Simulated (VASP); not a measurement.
Set up this calculation in VASP 6.6.1, as the native input.

```
Task                   : single point
Functional             : PBE
Potentials or basis    : VASP PAW PBE potentials, release 64 (Ge_d)
Cutoff                 : 410 eV
k mesh                 : 9 × 9 × 2
Occupations            : gaussian, width 0.03 eV
Spin                   : no spin polarisation
Dipole correction      : no
Further INCAR settings : ALGO = Normal; EDIFF = 1e-06; NBANDS = 81
```

The structure of Ge (an interface model) lies in POSCAR:

```
Ge
1.0
    4.0740338995      0.0000000293      0.0000000000
   -2.0370169751      3.5282168383      0.0000000000
    0.0000000000      0.0000000000     16.6509632531
Ge
10
Direct
    0.0000000000      0.0000000000     -0.0000241471
    0.0000000000      0.0000000000      0.1507519864
    0.3333333333      0.6666666667      0.2006440960
    0.3333333333      0.6666666667      0.3502581741
    0.6666666667      0.3333333333      0.4001217045
    0.6666666667      0.3333333333      0.5498781674
    0.0000000000      0.0000000000      0.5997416978
    0.0000000000      0.0000000000      0.7493557759
    0.3333333333      0.6666666667      0.7992478855
    0.3333333333      0.6666666667      0.9500240190
```

The input as run:

INCAR

```
SYSTEM = Ge
  ALGO = Normal
  EDIFF = 1E-6
  ENCUT = 410
  GGA = PE
  GGA_COMPAT = .False.
  ISIF = 2
  ISMEAR = 0
  LASPH = .True.
  LCHARG = .False.
  LREAL = .False.
  LWAVE = .False.
  NBANDS = 81
  NELM = 120
  PREC = Accurate
  SIGMA = 0.03
```

KPOINTS

```
k-points
0
Gamma
  9 9 2
  0 0 0
```

Potentials or basis: VASP PAW PBE potentials, release 64 (Ge_d).

Run with:

```sh
$ cat potpaw_PBE.64/Ge_d/POTCAR > POTCAR
$ mpirun -np 1 vasp_std > vasp.out
```

It gave:

The pressure is -0.5 GPa and the band gap on the k mesh is zero (bands 70 and 71 overlap by 0.08 eV).

It took 11 min on 1 thread of Oxide Virtual Turin-like Processor, with other jobs on the host, peak memory 0.36 GiB.
